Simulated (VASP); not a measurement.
# ZrTi2B3 (P-6m2) in VASP: single point with PBE

Aim: the single point of ZrTi2B3 with PBE.

Program: VASP 6.6.1. These are calculated values, not measurements. Logs are shortened: lines on timing, memory, paths and dates and some standing lists are left out, and cuts for length are marked.

## Step 1: The cell of the first run

It takes space group P-6m2 (No. 187, hexagonal). Conventional cell: a = 4.794 Å, b = 4.794 Å, c = 3.880 Å, α = 90.00°, β = 90.00°, γ = 120.00°. Within 3.4 Å of Zr (site symmetry -6m2) lie 6 B at 2.59 Å and 9 Ti at 2.77 to 3.38 Å. Within 3.2 Å of Ti (site symmetry -6m2) lie 6 B at 2.42 Å. Within 2.9 Å of Ti (site symmetry -6m2) lie 6 B at 2.21 Å and 3 Zr at 2.77 Å. B (site symmetry mm2) has 2 B at 1.83 Å and 4 Ti at 2.21 to 2.42 Å and 2 Zr at 2.59 Å within 2.6 Å.

The cell was generated, and may not be a known phase.

## Step 2: Single point, PBE

INCAR reads:

```
SYSTEM = ZrTi2B3
PREC     = Accurate       ! precision mode
ENCUT    = 500            ! plane-wave cutoff, eV
EDIFF    = 1E-6           ! SCF threshold, eV
ISMEAR   = 0              ! smearing method
SIGMA    = 0.2            ! smearing width, eV
LREAL    = .False.        ! projectors in reciprocal space
LASPH    = .True.         ! aspherical terms in the spheres
NELM     = 120            ! most SCF steps
ALGO     = Normal         ! electronic algorithm
ISIF     = 2              ! what is computed and relaxed
LWAVE    = .False.        ! write WAVECAR
LCHARG   = .False.        ! write CHGCAR
GGA      = PE             ! functional
NBANDS   = 32             ! bands
GGA_COMPAT= .False.
```

KPOINTS reads:

```
Automatic mesh
0
Gamma
  5 5 3
  0 0 0
```

POSCAR reads:

```
ZrTi2B3
1.0
    4.7938770786      0.0000000034      0.0000000000
   -2.3969385422      4.1516193310      0.0000000000
    0.0000000000      0.0000000000      3.8803763211
Zr Ti B
1 2 3
Direct
    0.0000000000      0.0000000000      0.0000000000
    0.6666666667      0.3333333333      0.5000000000
    0.3333333333      0.6666666667      0.0000000000
    0.2057933093      0.7942066907      0.5000000000
    0.2057933093      0.4115866185      0.5000000000
    0.5884133815      0.7942066907      0.5000000000
```

Potentials or basis: VASP PAW PBE potentials, release 64 (Zr_sv, Ti_sv, B).

Command:

```
$ cat potpaw_PBE.64/Zr_sv/POTCAR potpaw_PBE.64/Ti_sv/POTCAR potpaw_PBE.64/B/POTCAR > POTCAR
$ mpirun -np 1 vasp_std > vasp.out
```

OUTCAR:

```text
SYSTEM = ZrTi2B3
   PREC = Accurate
   ENCUT = 500
   EDIFF = 1E-6
   ISMEAR = 0
   LREAL = .False.
   LASPH = .True.
   NELM = 120
   ISIF = 2
   GGA = PE

 ion  position               nearest neighbor table
   1  0.000  0.000  0.000-   5 2.59   5 2.59   6 2.59   6 2.59   4 2.59   4 2.59   3 2.77   3 2.77
                             3 2.77   2 3.38   2 3.38   2 3.38   2 3.38   2 3.38   2 3.38
   2  0.667  0.333  0.500-   6 2.42   5 2.42   6 2.42   5 2.42   4 2.42   4 2.42   1 3.38   1 3.38
                             1 3.38   1 3.38   1 3.38   1 3.38
   3  0.333  0.667  0.000-   4 2.21   4 2.21   5 2.21   5 2.21   6 2.21   6 2.21   1 2.77   1 2.77
                             1 2.77
   4  0.206  0.794  0.500-   5 1.83   6 1.83   3 2.21   3 2.21   2 2.42   2 2.42   1 2.59   1 2.59

   5  0.206  0.412  0.500-   4 1.83   6 1.83   3 2.21   3 2.21   2 2.42   2 2.42   1 2.59   1 2.59

   6  0.588  0.794  0.500-   4 1.83   5 1.83   3 2.21   3 2.21   2 2.42   2 2.42   1 2.59   1 2.59

  LATTYP: Found a hexagonal cell.
 ALAT       =     4.7938770786
 C/A-ratio  =     0.8094442677

  Lattice vectors:

 A1 = (   4.7938770786,   0.0000000034,   0.0000000000)
 A2 = (  -2.3969385422,   4.1516193310,   0.0000000000)
 A3 = (   0.0000000000,   0.0000000000,   3.8803763211)

Analysis of symmetry for initial positions (statically):
=====================================================================
 Subroutine PRICEL returns:
 Original cell was already a primitive cell.

 Routine SETGRP: Setting up the symmetry group for a
 hexagonal supercell.

 Subroutine GETGRP returns: Found 12 space group operations
 (whereof 12 operations were pure point group operations)
 out of a pool of 24 trial point group operations.

The static configuration has the point symmetry D_3h.

Analysis of symmetry for dynamics (positions and initial velocities):
=====================================================================
 Subroutine PRICEL returns:
 Original cell was already a primitive cell.

 Routine SETGRP: Setting up the symmetry group for a
 hexagonal supercell.

 Subroutine GETGRP returns: Found 12 space group operations
 (whereof 12 operations were pure point group operations)
 out of a pool of 24 trial point group operations.

The dynamic configuration has the point symmetry D_3h.

 Subroutine INISYM returns: Found 12 space group operations
 (whereof 12 operations are pure point group operations),
 and found     1 'primitive' translations

----------------------------------------------------------------------------------------

                                     Primitive cell

  volume of cell :      77.2286

  direct lattice vectors                    reciprocal lattice vectors
     4.793877079  0.000000003  0.000000000     0.208599424  0.120434934  0.000000000
    -2.396938542  4.151619331  0.000000000    -0.000000000  0.240869868  0.000000000
     0.000000000  0.000000000  3.880376321     0.000000000  0.000000000  0.257706964

  length of vectors
     4.793877079  4.793877079  3.880376321     0.240869868  0.240869868  0.257706964

  position of ions in fractional coordinates (direct lattice)
     0.000000000  0.000000000  0.000000000
     0.666666667  0.333333333  0.500000000
     0.333333333  0.666666667  0.000000000
     0.205793309  0.794206691  0.500000000
     0.205793309  0.411586619  0.500000000
     0.588413381  0.794206691  0.500000000

  ion indices of the primitive-cell ions
   primitive index   ion index
                 1           1
                 2           2
                 3           3
                 4           4
                 5           5
                 6           6

----------------------------------------------------------------------------------------

 KPOINTS: Automatic mesh

Automatic generation of k-mesh.
 Grid dimensions read from file:
 generate k-points for:    5    5    3

 Generating k-lattice:

  Cartesian coordinates                     Fractional coordinates (reciprocal lattice)
     0.041719885  0.024086987  0.000000000     0.200000000  0.000000000  0.000000000
    -0.000000000  0.048173974  0.000000000     0.000000000  0.200000000  0.000000000
     0.000000000  0.000000000  0.085902321     0.000000000  0.000000000  0.333333333

  Length of vectors
     0.048173974  0.048173974  0.085902321

  Shift w.r.t. Gamma in fractional coordinates (k-lattice)
     0.000000000  0.000000000  0.000000000

 Subroutine IBZKPT returns following result:
 ===========================================

 Found     10 irreducible k-points:

 Following reciprocal coordinates:
            Coordinates               Weight
  0.000000  0.000000  0.000000      1.000000
  0.200000  0.000000  0.000000      6.000000
  0.400000  0.000000  0.000000      6.000000
  0.200000  0.200000  0.000000      6.000000
  0.400000  0.200000  0.000000      6.000000
  0.000000  0.000000  0.333333      2.000000
  0.200000  0.000000  0.333333     12.000000
  0.400000  0.000000  0.333333     12.000000
  0.200000  0.200000  0.333333     12.000000
  0.400000  0.200000  0.333333     12.000000
   k-points           NKPTS =     10   k-points in BZ     NKDIM =     10   number of bands    NBANDS=     32
   number of dos      NEDOS =    301   number of ions     NIONS =      6
   total plane-waves  NPLWV =  36288
   dimension x,y,z NGX =    36 NGY =   36 NGZ =   28
   dimension x,y,z NGXF=    72 NGYF=   72 NGZF=   56
   ions per type =               1   2   3
   NGX,Y,Z   is equivalent  to a cutoff of  12.48, 12.48, 12.00 a.u.
   NGXF,Y,Z  is equivalent  to a cutoff of  24.97, 24.97, 23.99 a.u.
 SYSTEM =  ZrTi2B3
   PREC   = accura    normal or accurate (medium, high low for compatibility)
   ISTART =      0    job   : 0-new  1-cont  2-samecut
   ICHARG =      2    charge: 1-file 2-atom 10-const
   ISPIN  =      1    spin polarized calculation?
   LNONCOLLINEAR =      F non collinear calculations
   LSORBIT =      F    spin-orbit coupling
   LASPH  =      T    aspherical Exc in radial PAW
   ENCUT  =  500.0 eV  36.75 Ry    6.06 a.u.   8.74  8.74  7.07*2*pi/ulx,y,z
   NELM   =    120;   NELMIN=  2; NELMDL= -5     # of ELM steps
   EDIFF  = 0.1E-05   stopping-criterion for ELM
   LREAL  =      F    real-space projection
   EDIFFG = 0.1E-04   stopping-criterion for IOM
   NSW    =      0    number of steps for IOM
   IBRION =     -1    ionic relax: 0-MD 1-quasi-New 2-CG
   NFREE  =      0    steps in history (QN), initial steepest desc. (CG)
   ISIF   =      2    stress and relaxation
   ISYM   =      2    0-nonsym 1-usesym 2-fastsym
   POTIM  = 0.5000    time-step for ionic-motion
   TEBEG  =    0.0;   TEEND  =   0.0 temperature during run
   PSTRESS=    0.0 pullay stress
   NELECT =      45.0000    total number of electrons
   NUPDOWN=      -1.0000    fix difference up-down
   EMIN   =  10.00;   EMAX   =-10.00  energy-range for DOS
   EFERMI =   0.00;   METHOD = LEGACY
   ISMEAR =     0;   SIGMA  =   0.20  broadening in eV -4-tet -1-fermi 0-gaus
   EFERMI_NEDOS =   21; number of points for ismear=-14 and -15
   IALGO  =     38    algorithm
   IMIX   =      4    mixing-type and parameters
     AMIX     =   0.40;   BMIX     =  1.00
     AMIX_MAG =   1.60;   BMIX_MAG =  1.00
  volume/ion in A,a.u.               =      12.87        86.86
  Fermi-wavevector in a.u.,A,eV,Ry     =   1.367371  2.583956 25.438846  1.869702
  Thomas-Fermi vector in A             =   2.493429
   LORBIT       =      0    0 simple, 1 ext, 2 COOP (PROOUT), +10 PAW based schemes
   GGA     = PE    functional components
   LHFCALC =     F    Hartree Fock is set to
   AEXX    =    0.0000 exact exchange contribution
   IVDW    =     0    specifies the selected vdW correction
   LEPSILON=     F    determine dielectric tensor
   LRPA    =     F    only Hartree local field effects (RPA)
 non-spin polarized calculation
 Gauss-broadening in eV      SIGMA  =   0.20
  energy-cutoff  :      500.00
  volume of cell :       77.23
 maximum number of plane-waves:      1970
 NGX is ok and might be reduce to    36

 number of electron      45.0000004 magnetization

 Free energy of the ion-electron system (eV)
  ---------------------------------------------------
  ext. energy  EPLUGINS =         0.00000000
  ---------------------------------------------------
  free energy    TOTEN  =       -46.24662226 eV

  energy without entropy =      -46.14295324  energy(sigma->0) =      -46.19478775

 E-fermi :   7.6925     XC(G=0): -11.5856

 val. band max:        7.6761677809   @ k =   0.2000   0.0000   0.3333
 cond. band min:       7.6976220608   @ k =   0.4000   0.0000   0.0000
 fundamental gap:      0.0214542799
 Fermi energy:         7.6924634542

 k-point     1 :       0.0000    0.0000    0.0000
  band No.  band energies     occupation
      1     -49.1676      2.00000
      2     -48.2650      2.00000
      3     -40.4089      2.00000
      4     -25.5130      2.00000
      5     -25.3441      2.00000
      6     -25.3441      2.00000
[... 24 lines left out ...]
     31      11.3752      0.00000
     32      12.0347      0.00000

 k-point     2 :       0.2000    0.0000    0.0000
  band No.  band energies     occupation
      1     -49.1676      2.00000
      2     -48.2648      2.00000
      3     -40.4097      2.00000
      4     -25.5123      2.00000
      5     -25.3448      2.00000
      6     -25.3442      2.00000
[... 24 lines left out ...]
     31      11.5798      0.00000
     32      12.0613      0.00000

 k-point     3 :       0.4000    0.0000    0.0000
  band No.  band energies     occupation
      1     -49.1675      2.00000
      2     -48.2646      2.00000
      3     -40.4110      2.00000
      4     -25.5112      2.00000
      5     -25.3460      2.00000
      6     -25.3439      2.00000
[... 24 lines left out ...]
     31      11.9368      0.00000
     32      12.2019      0.00000

 k-point     4 :       0.2000    0.2000    0.0000
  band No.  band energies     occupation
      1     -49.1675      2.00000
      2     -48.2646      2.00000
      3     -40.4107      2.00000
      4     -25.5114      2.00000
      5     -25.3457      2.00000
      6     -25.3440      2.00000
[... 24 lines left out ...]
     31      11.8323      0.00000
     32      11.9764      0.00000

 k-point     5 :       0.4000    0.2000    0.0000
  band No.  band energies     occupation
      1     -49.1675      2.00000
      2     -48.2645      2.00000
      3     -40.4114      2.00000
      4     -25.5109      2.00000
      5     -25.3461      2.00000
      6     -25.3436      2.00000
[... 24 lines left out ...]
     31      11.7596      0.00000
     32      12.0455      0.00000

 k-point     6 :       0.0000    0.0000    0.3333
  band No.  band energies     occupation
      1     -49.1669      2.00000
      2     -48.2641      2.00000
      3     -40.4055      2.00000
      4     -25.5229      2.00000
      5     -25.3415      2.00000
      6     -25.3415      2.00000
[... 24 lines left out ...]
     31      12.0580      0.00000
     32      12.0580      0.00000

 k-point     7 :       0.2000    0.0000    0.3333
  band No.  band energies     occupation
      1     -49.1669      2.00000
      2     -48.2639      2.00000
      3     -40.4063      2.00000
      4     -25.5233      2.00000
      5     -25.3435      2.00000
      6     -25.3418      2.00000
[... 24 lines left out ...]
     31      11.8359      0.00000
     32      12.0538      0.00000

 k-point     8 :       0.4000    0.0000    0.3333
  band No.  band energies     occupation
      1     -49.1669      2.00000
      2     -48.2636      2.00000
      3     -40.4075      2.00000
      4     -25.5241      2.00000
      5     -25.3464      2.00000
      6     -25.3422      2.00000
[... 24 lines left out ...]
     31      11.5681      0.00000
     32      11.9339      0.00000

 k-point     9 :       0.2000    0.2000    0.3333
  band No.  band energies     occupation
      1     -49.1669      2.00000
      2     -48.2636      2.00000
      3     -40.4073      2.00000
      4     -25.5240      2.00000
      5     -25.3455      2.00000
      6     -25.3424      2.00000
[... 24 lines left out ...]
     31      11.8909      0.00000
     32      12.1248      0.00000

 k-point    10 :       0.4000    0.2000    0.3333
  band No.  band energies     occupation
      1     -49.1669      2.00000
      2     -48.2635      2.00000
      3     -40.4079      2.00000
      4     -25.5244      2.00000
      5     -25.3466      2.00000
      6     -25.3429      2.00000
[... 24 lines left out ...]
     31      11.8477      0.00000
     32      12.0546      0.00000

------------------------ aborting loop because EDIFF is reached ----------------------------------------

  FORCE on cell =-STRESS in cart. coord.  units (eV):
  Direction    XX          YY          ZZ          XY          YZ          ZX
  --------------------------------------------------------------------------------------
  -------------------------------------------------------------------------------------
  Total        0.0191185      0.0191185      0.0210771      0.0000000      0.0000000     -0.0000000
  in kB        0.3966298      0.3966298      0.4372640      0.0000000      0.0000000     -0.0000000
  external PRESSURE =       0.4101745 kB  Pullay stress =       0.0000000 kB

 VOLUME and BASIS-vectors are now :
 -----------------------------------------------------------------------------
  energy-cutoff  :      500.00
  volume of cell :       77.23
      direct lattice vectors                 reciprocal lattice vectors
     4.793877079  0.000000003  0.000000000     0.208599424  0.120434934  0.000000000
    -2.396938542  4.151619331  0.000000000    -0.000000000  0.240869868  0.000000000
     0.000000000  0.000000000  3.880376321     0.000000000  0.000000000  0.257706964

 POSITION                                       TOTAL-FORCE (eV/Angst)
 -----------------------------------------------------------------------------------
      0.00000      0.00000      0.00000        -0.000000     -0.000000      0.000000
      2.39694      1.38387      1.94019        -0.000000     -0.000000      0.000000
     -0.00000      2.76775      0.00000        -0.000000     -0.000000      0.000000
     -0.91712      3.29724      1.94019        -0.017887      0.010327     -0.000000
     -0.00000      1.70875      1.94019         0.000000     -0.020654      0.000000
      0.91712      3.29724      1.94019         0.017887      0.010327     -0.000000
 -----------------------------------------------------------------------------------
    total drift:                               -0.000000      0.000000     -0.000000

  FREE ENERGIE OF THE ION-ELECTRON SYSTEM (eV)
  ---------------------------------------------------
  free  energy   TOTEN  =       -46.2466222595 eV

  energy  without entropy=      -46.1429532362  energy(sigma->0) =      -46.19478775
```

Wall time 23 s (1 thread of Intel Xeon (Emerald Rapids), shared host); peak memory 0.18 GiB.

What came out:

- Free energy: -46.2466 eV
- Pressure: 0.0 GPa
- Largest force: 0.021 eV/Å
- Band gap on the k mesh: zero (an odd number of electrons rules out a gap without spin polarisation)

Forces in eV/Å, atoms in the order of the input:
```
Zr   0.000  0.000  0.000
Ti   0.000  0.000  0.000
Ti   0.000  0.000  0.000
B   -0.018  0.010  0.000
B    0.000 -0.021  0.000
B    0.018  0.010  0.000
```

Caveat: the k points lie up to 0.54 Å⁻¹ apart, too coarse for converged energies and pressures of a metal; an odd number of electrons without spin polarisation forces a metal; a magnetic or distorted state may lie lower.

The gap in the log of VASP goes by the Fermi energy; the results here count the filled bands.